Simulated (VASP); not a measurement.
A run of VASP 6.6.1 is set up as follows.

INCAR

```
SYSTEM = MgS
PREC = Accurate ; ENCUT = 600
EDIFF = 1E-6 ; ISMEAR = 0
SIGMA = 0.02 ; LREAL = .FALSE.
LASPH = .TRUE. ; NELM = 120
ALGO = Normal ; ISIF = 2
LWAVE = .FALSE. ; LCHARG = .FALSE.
GGA = PS ; NBANDS = 16
GGA_COMPAT = .FALSE.
```

Contents of KPOINTS:

```
Automatic mesh
0
G
  6 4 6
  0 0 0
```

Contents of POSCAR:

```
MgS
1.0
    3.9962472036      0.0000000000      0.0000000000
    0.0000000000      5.6515469732      0.0000000000
    0.0000000000      0.0000000000      3.9962472036
Mg S
2 2
Direct
    0.0000000000      0.0000000000      0.0000000000
    0.5000000000      0.5000000000      0.5000000000
    0.5000000000      0.2500000000      0.0000000000
    0.0000000000      0.7500000000      0.5000000000
```

Potentials or basis: VASP PAW PBE potentials, release 64 (Mg, S).

Launch:

```console
$ cat potpaw_PBE.64/Mg/POTCAR potpaw_PBE.64/S/POTCAR > POTCAR
$ mpirun -np 1 vasp_std > vasp.out
```

Task: Estimate the pressure.

Result: -0.1 GPa.

Task: Estimate the band gap on the k mesh.

Result: 3.32 eV.

Caveat: the PAW data sets were made with another functional, which shifts forces and pressure a little. A k mesh can miss the band edges.

Timing: the PBEsol single point behind this (4 atoms in its input) took 63 s (wall time) on one MPI rank of Intel Xeon (Emerald Rapids). The host was shared, so the time is rough.
